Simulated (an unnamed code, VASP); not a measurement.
**One calculation of ReP, two programs**

INCAR

```
SYSTEM = ReP
PREC = Accurate
ENCUT = 600
EDIFF = 1E-6
ISMEAR = 0
SIGMA = 0.05
LREAL = .FALSE.
LASPH = .TRUE.
NELM = 120
ALGO = Normal
ISIF = 2
LWAVE = .FALSE.
LCHARG = .FALSE.
GGA = PE
NBANDS = 13
GGA_COMPAT = .FALSE.
```

File KPOINTS:

```
Automatic mesh
0
G
  12 12 12
  0 0 0
```

Contents of POSCAR:

```
ReP
1.0
    0.0000000000      2.4835147887      2.4835147887
    2.4835147887      0.0000000000      2.4835147887
    2.4835147887      2.4835147887      0.0000000000
Re P
1 1
Direct
    0.5000000000      0.5000000000      0.5000000000
    0.0000000000      0.0000000000      0.0000000000
```

Input for the unnamed code:

```yaml
crystal:
  lattice:
    - [0.0, 2.4835147887, 2.4835147887]
    - [2.4835147887, 0.0, 2.4835147887]
    - [2.4835147887, 2.4835147887, 0.0]
  atoms:
    - { symbol: Re, position: [0.5, 0.5, 0.5] }
    - { symbol: P, position: [0.0, 0.0, 0.0] }
basis:
  ecutwfc: 420
  ecutrho_ratio: 4
kpoints:
  mp_grid: { grid: [12, 12, 12] }
hamiltonian:
  xc: pbe
scf:
  occupations: { method: gaussian, width: 0.05 }
output:
  forces: true
  stress: true
  eigenvalues: true
```

Alike in both runs: task single point; functional PBE; k mesh 12 × 12 × 12; occupations gaussian, width 0.05 eV; no spin polarisation.

|  | VASP | unnamed code |
| --- | --- | --- |
| version | VASP 6.6.1 | unnamed code |
| potentials or method | VASP PAW PBE potentials, release 64 (Re, P) | scalar-relativistic, plane waves, PAW |
| plane-wave cutoff (eV) | 600 | 420 |
| valence electrons in the cell | 12 | 20 |

VASP gave:

```
gap on the k mesh at the Fermi level (eV) : none
pressure (GPa)                            : -5.6
```

Task: Which values does the unnamed code return?

Result: gap on the k mesh at the Fermi level (eV): none; pressure (GPa): -6.3.

A gap of «none» marks a metal or a gap that the smearing closes. The functional is the same, so the differences come from potentials, cutoffs and numerics. VASP's potentials hold 12 valence electrons a cell and the unnamed code's 20, so a difference there can come from the potentials and not from the codes.

Neither program's run includes spin-orbit coupling.

How long it took:

|  | unnamed code | VASP |
| --- | --- | --- |
| wall time | 0.76 s | not given |
| run on | 2 threads | 1 core |
| processor | Arm Neoverse V2 | Intel Xeon 8259CL |
| launch command | `dft run input.yaml --threads 2 --pin off --max-ram 2662MiB --backend cpu --events-out ev --progress --plain --runs-dir out` | `mpirun -np 1 vasp_std > vasp.out` |

Each run was timed once on a host shared with other jobs, which can slow it. A time includes anything else that the run computed. The unnamed code was a development build. These times show the scale of the cost.
